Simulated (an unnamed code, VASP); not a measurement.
# One calculation of VN, two programs

Contents of INCAR:

```
PREC = Accurate
ENCUT = 600
EDIFF = 1E-7
ISMEAR = 0
SIGMA = 0.1
LREAL = F
LASPH = T
NELM = 120
ALGO = Normal
ISIF = 3
LWAVE = F
LCHARG = F
IBRION = 2
NSW = 100
EDIFFG = -0.002
GGA_COMPAT = F
NELMIN = 4
```

Contents of KPOINTS:

```
regular mesh
0
Gamma
  18 18 18
```

Contents of POSCAR:

```
VN
1.0
    0.0000000000      2.0214115156      2.0214115156
    2.0214115156      0.0000000000      2.0214115156
    2.0214115156      2.0214115156      0.0000000000
V N
1 1
Direct
    0.0000000000      0.0000000000      0.0000000000
    0.5000000000      0.5000000000      0.5000000000
```

Input for the unnamed code:

```yaml
crystal:
  lattice:
    - [0.0, 2.0214115156, 2.0214115156]
    - [2.0214115156, 0.0, 2.0214115156]
    - [2.0214115156, 2.0214115156, 0.0]
  atoms:
    - { symbol: V, position: [0.0, 0.0, 0.0] }
    - { symbol: "N", position: [0.5, 0.5, 0.5] }
basis:
  ecutwfc: 420
kpoints:
  mp_grid: { grid: [18, 18, 18] }
hamiltonian:
  xc: lda
  pseudopotentials: { kind: paw, paw: { folder: soft_1 } }
scf:
  occupations: { method: gaussian, width: 0.1 }
output:
  forces: true
  stress: true
  eigenvalues: true
relax:
  adjacent_minimum: "off"
  f_tol: 0.002
  max_steps: 80
  cell: { stress_tol: 0.02 }
```

Alike in both runs: task relaxation of cell and atoms; functional LDA; k mesh 18 × 18 × 18; occupations gaussian, width 0.1 eV; no spin polarisation.

```csv
,VASP,unnamed code
version,VASP 6.6.1,unnamed code
potentials or method,"VASP PAW LDA potentials, release 64 (V_sv, N), cutoff 600 eV","scalar-relativistic, plane waves, PAW"
valence electrons in the cell,18,18
```

VASP gave:

```
gap on the k mesh at the Fermi level, each at its own relaxed structure (eV) : none
relaxed volume (Å³/atom)                                                     : 8.28
relaxed cell length with the largest relative difference (Å)                 : 2.861
```

Q: Which values does the unnamed code return?

A: gap on the k mesh at the Fermi level, each at its own relaxed structure (eV): none; relaxed volume (Å³/atom): 8.26; relaxed cell length with the largest relative difference (Å): 2.858.

LDA's correlation is that of Perdew and Zunger in VASP and of Perdew and Wang (1992) in the unnamed code. A gap of «none» marks a metal or a gap that the smearing closes.

Noted on VASP's run: too few bands were computed for a metal, which touches its energy and stress.

Cost of the runs:

- unnamed code: 2 s of wall time on 4 threads of an Intel Xeon 6975P-C (Granite Rapids), started by `dft run input.yaml --threads 4 --pin off --max-ram 11264MiB --backend cpu --events-out ev --progress --plain --runs-dir out`.

Each run was timed once on a shared host, so it is rough. The unnamed code's time covers its whole relaxation, of 4 steps. The unnamed code was a development build.
